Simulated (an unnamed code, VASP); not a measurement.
# One calculation of Sn4F, two programs

```
CELL_PARAMETERS angstrom
5.10213 0.00000 -0.00501
0.00000 9.22794 0.00000
-0.06628 0.00000 5.53977
ATOMIC_POSITIONS crystal
Sn 0.05266 0.40862 0.47128
Sn 0.94638 0.90875 0.52757
Sn 0.44562 0.11334 0.40939
Sn 0.55355 0.61286 0.59053
Sn 0.55355 0.38714 0.09053
Sn 0.44562 0.88666 0.90939
Sn 0.05266 0.59138 0.97128
Sn 0.94638 0.09125 0.02757
F 0.49794 0.24949 0.75109
F 0.49794 0.75051 0.25109
```

Change from the starting cell: the structure that the rattled cell fell into.

Alike in both runs: functional PBE; k mesh 4 × 2 × 4; occupations gaussian, width 0.1 eV; no spin polarisation.

The unnamed code relaxed the structure, and its values are those at the end. VASP's run is a single point on that final structure, the one shown.

```csv
,VASP,unnamed code
version,VASP 6.6.1,unnamed code
potentials or method,"VASP PAW PBE potentials, release 64 (Sn_d, F)","scalar-relativistic, plane waves, PAW"
plane-wave cutoff (eV),520,420
valence electrons in the cell,126,126
```

The unnamed code gave:

```
gap on the k mesh at the Fermi level (eV) : none
pressure (GPa)                            : -0.1
rms of the force components (eV/Å)        : 0.008
```

Estimate VASP's values.

gap on the k mesh at the Fermi level (eV): none; pressure (GPa): -0.2; rms of the force components (eV/Å): 0.015.

A gap of «none» marks a metal or a gap that the smearing closes.

How long it took:

|  | unnamed code | VASP |
| --- | --- | --- |
| wall time | 118 s | not given |
| run on | 1 thread | 1 core |
| processor | Intel Xeon at 2.7 GHz | Intel Xeon Platinum 8488C (Sapphire Rapids) |
| launch command | `dft run input.yaml --threads 1 --pin off --max-ram 2560MiB --backend cpu --events-out ev --progress --plain --runs-dir out` | `mpirun -np 1 vasp_std > vasp.out` |

Each time is that of a single run on a host shared with other jobs, which can slow it. The unnamed code's time covers its whole relaxation, of 4 steps. The unnamed code was a development build.
